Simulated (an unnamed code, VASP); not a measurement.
## BN: VASP beside the unnamed code

POSCAR

```
BN
1.0
    0.0000000000      1.8048254650      1.8048254650
    1.8048254650      0.0000000000      1.8048254650
    1.8048254650      1.8048254650      0.0000000000
B N
1 1
Direct
    0.0000000000      0.0000000000      0.0000000000
    0.2500000000      0.2500000000      0.2500000000
```

Contents of INCAR.step1:

```
  PREC = Accurate
  ENCUT = 520
  EDIFF = 1E-5
  ISMEAR = 0
  SIGMA = 0.01
  LREAL = False
  LASPH = True
  NELM = 60
  ALGO = Normal
  ISIF = 2
  LWAVE = True
  LCHARG = False
  GGA = PE
  NBANDS = 11
```

The input INCAR.step2:

```
  PREC = Accurate
  ENCUT = 520
  EDIFF = 1E-6
  ISMEAR = 0
  SIGMA = 0.01
  LREAL = False
  LASPH = True
  NELM = 60
  ALGO = Normal
  ISIF = 2
  LWAVE = False
  LCHARG = False
  GGA = PE
  LHFCALC = True
  HFSCREEN = 0.2079
  PRECFOCK = Normal
  ISTART = 1
  NBANDS = 11
```

Contents of KPOINTS:

```
regular mesh
0
Gamma
  8 8 8
```

Input for the unnamed code:

```yaml
crystal:
  lattice:
    - [0.0, 1.804825465, 1.804825465]
    - [1.804825465, 0.0, 1.804825465]
    - [1.804825465, 1.804825465, 0.0]
  atoms:
    - { symbol: B, position: [0.0, 0.0, 0.0] }
    - { symbol: "N", position: [0.25, 0.25, 0.25] }
kpoints:
  mp_grid: { grid: [8, 8, 8] }
  band_path:
    path:
      - [0.0, 0.0, 0.0]
      - [-0.5, -0.5, 0.0]
      - [-0.375, -0.375, 0.25]
      - [-0.375, 0.0, 0.375]
      - [0.0, 0.0, 0.5]
      - [-0.5, -0.25, 0.25]
      - [0.0, 0.5, 0.5]
    npoints: 1
hamiltonian:
  xc: hse06
scf:
  occupations: { method: fixed }
  n_extra_bands: 4
output:
  forces: true
  stress: true
  eigenvalues: true
```

Alike in both runs: task single point; functional HSE06; k mesh 8 × 8 × 8; no spin polarisation.

```csv
,VASP,unnamed code
version,VASP 6.6.1,unnamed code
potentials or method,"VASP PAW PBE potentials, release 64 (B, N)","plane waves, PAW"
plane-wave cutoff (eV),520,420
occupations,"gaussian, width 0.01 eV",fixed
valence electrons in the cell,8,8
```

The unnamed code gave:

| Item | Value |
| --- | --- |
| gap on the k mesh at the Fermi level (eV) | 5.79 |
| pressure (GPa) | -4.4 |

Problem. What did VASP give for the same quantities?

Solution. gap on the k mesh at the Fermi level (eV): 5.78; pressure (GPa): -3.9.

The unnamed code's warnings: stress exchange threshold loose, stress scf threshold loose.

How long it took:

|  | VASP | unnamed code |
| --- | --- | --- |
| wall time | not given | 14 s |
| run on | 1 core | 2 threads |
| processor | Intel Xeon Platinum 8488C (Sapphire Rapids) | AMD EPYC 7R13 (Zen 3) |
| GPUs | none | 1 NVIDIA H100 GPU |
| launch command | `mpirun -np 1 vasp_std > vasp.out` | not recorded |

Each time is that of a single run on a host shared with other jobs, which can slow it. A time includes anything else that the run computed. The unnamed code was a development build.
